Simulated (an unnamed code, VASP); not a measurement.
# One calculation of BN, two programs

```xyz
4
Lattice="2.6109 0.0000 0.0000 -1.3055 2.2611 0.0000 0.0000 0.0000 6.0411" Properties=species:S:1:pos:R:3 pbc="T T T"
B     0.0000    1.5074    1.5103
B     1.3055    0.7537    4.5308
N     0.0000    1.5074    4.5308
N     1.3055    0.7537    1.5103
```

Alike in both runs: task single point; functional LDA; k mesh 12 × 12 × 4; occupations gaussian, width 0.05 eV; no spin polarisation.

```csv
,VASP,unnamed code
version,VASP 6.6.1,unnamed code
potentials or method,"VASP PAW LDA potentials, release 64 (B, N), cutoff 520 eV","scalar-relativistic, plane waves, PAW"
valence electrons in the cell,16,16
```

VASP gave:

```
gap on the k mesh at the Fermi level (eV) : 3.74
least direct gap on the mesh (eV)         : 3.94
```

**Question.** Estimate the unnamed code's values.

**Answer.** gap on the k mesh at the Fermi level (eV): 3.75; least direct gap on the mesh (eV): 3.94.

LDA's correlation is that of Perdew and Zunger in VASP and of Perdew and Wang (1992) in the unnamed code.

How long it took:

|  | VASP | unnamed code |
| --- | --- | --- |
| wall time | not given | 1.2 s |
| run on | 1 core | 1 thread |
| processor | Intel Xeon Platinum 8488C (Sapphire Rapids) | Intel Xeon 6975P-C (Granite Rapids) |
| launch command | `mpirun -np 1 vasp_std > vasp.out` | `dft run input.yaml --threads 1 --pin off --max-ram 2048MiB --backend cpu --events-out ev --progress --plain --runs-dir out` |

Each time is that of a single run on a shared host, so it is rough. A run may also have computed things that aren't shown. The unnamed code was a development build. These times show the scale of the cost.
